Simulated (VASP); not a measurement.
The system is WSe2.

```
W Se
1.0
     3.28715    0.00000    0.00000
    -1.64357    2.84676    0.00000
     0.00000    0.00000   15.10333
W Se
2 4
Direct
  0.33333 0.66667 0.25000
  0.66667 0.33333 0.75000
  0.33333 0.66667 0.64002
  0.66667 0.33333 0.14002
  0.33333 0.66667 0.85998
  0.66667 0.33333 0.35998
```

| Property | Result |
| --- | --- |
| Program | VASP 6.6.1 |
| Task | relaxation of shape and atoms at fixed volume |
| Functional | PBE |
| Potentials or basis | VASP PAW PBE potentials, release 64 (W_sv, Se) |
| Cutoff | 600 eV |
| k mesh | 12 × 12 × 2 |
| Occupations | gaussian, width 0.02 eV |
| Spin | no spin polarisation |

At the start: pressure 3.9 GPa; volume 23.56 Å³/atom.

Question: Where does the relaxation end?

Answer: Over 8 steps the energy falls by 9.3 meV/atom; space group P6_3/mmc (No. 194, to 0.1 Å) before and after.

The path:
| step | energy change (eV) | largest force (eV/Å) | pressure (GPa) | volume (Å³) |
| --- | --- | --- | --- | --- |
| 1 | 0.0000 | 0.5754 | 3.95 | 141.33 |
| 2 | -0.0308 | 0.0257 | 1.72 | 141.33 |
| 3 | -0.0309 | 0.0481 | 1.81 | 141.33 |
| 4 | -0.0463 | 0.0364 | 1.16 | 141.33 |
| 5 | -0.0555 | 0.0181 | 0.08 | 141.33 |
| 6 | -0.0556 | 0.0194 | 0.16 | 141.33 |
| 7 | -0.0556 | 0.0203 | 0.18 | 141.33 |
| 8 | -0.0556 | 0.0090 | 0.07 | 141.33 |

Final structure:
```yaml
crystal:
  lattice:
    - [3.32096, 0.00000, 0.00000]
    - [-1.66048, 2.87604, 0.00000]
    - [0.00000, 0.00000, 14.79732]
  atoms:
    - { symbol: W, position: [0.33333, 0.66667, 0.25000] }
    - { symbol: W, position: [0.66667, 0.33333, 0.75000] }
    - { symbol: Se, position: [0.33333, 0.66667, 0.63639] }
    - { symbol: Se, position: [0.66667, 0.33333, 0.13639] }
    - { symbol: Se, position: [0.33333, 0.66667, 0.86361] }
    - { symbol: Se, position: [0.66667, 0.33333, 0.36361] }
```

Caveat: this functional lacks dispersion, which binds layers or chains, so the pressure and a relaxed spacing across them are unreliable.

Run time: the PBE cell relaxation behind this (6 atoms in its input) needed 29 min of wall time on one MPI rank of Intel Xeon 8259CL. Launch command: `mpirun -np 1 vasp_std > vasp.out`. The host was shared with other jobs.
